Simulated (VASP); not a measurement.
Wanted: the native input for a VASP 6.6.1 run.

- Task: single point
- Functional: PBEsol
- Potentials or basis: VASP PAW PBE potentials, release 64 (Ni)
- Cutoff: 520 eV
- k mesh: 17 × 17 × 16
- Occupations: fermi-dirac, width 0.1 eV
- Spin: no spin polarisation
- Dipole correction: no
- Further INCAR settings: ALGO = Normal; EDIFF = 1e-07; NBANDS = 17

The structure of Ni lies in POSCAR:

```
Ni
1.0
   -2.9752820344      2.9756751964      1.2286685719
    2.9756751964     -2.9752820344      1.2286685719
    1.5494452665      1.5494452665     -1.2279484950
Ni
2
Direct
    0.0000237669      0.9999762331      1.0000000000
    0.7499762331      0.2500237669      0.5000000000
```

The input as run:

INCAR

```
SYSTEM = Ni
ALGO = Normal ; EDIFF = 1E-7
ENCUT = 520 ; GGA = PS
ISIF = 2 ; ISMEAR = -1
LASPH = .TRUE. ; LCHARG = .FALSE.
LREAL = .FALSE. ; LWAVE = .FALSE.
NBANDS = 17 ; NELM = 60
PREC = Accurate ; SIGMA = 0.1
```

KPOINTS

```
k-points
0
G
  17 17 16
  0 0 0
```

Potentials or basis: VASP PAW PBE potentials, release 64 (Ni).

Command:

```bash
$ cat potpaw_PBE.64/Ni/POTCAR > POTCAR
$ mpirun -np 1 vasp_std > vasp.out
```

It gave:

The pressure is -14.1 GPa and the band gap on the k mesh is zero (bands 10 and 11 overlap by 0.68 eV).

Caveat: the cell stands under tension; the PAW data sets were made with another functional, which shifts forces and pressure a little; the run has no spin polarisation.

Run time: 4.9 min on 1 thread of Intel(R) Xeon(R) 6975P-C (Granite Rapids), on a shared host, peak memory 0.49 GiB.
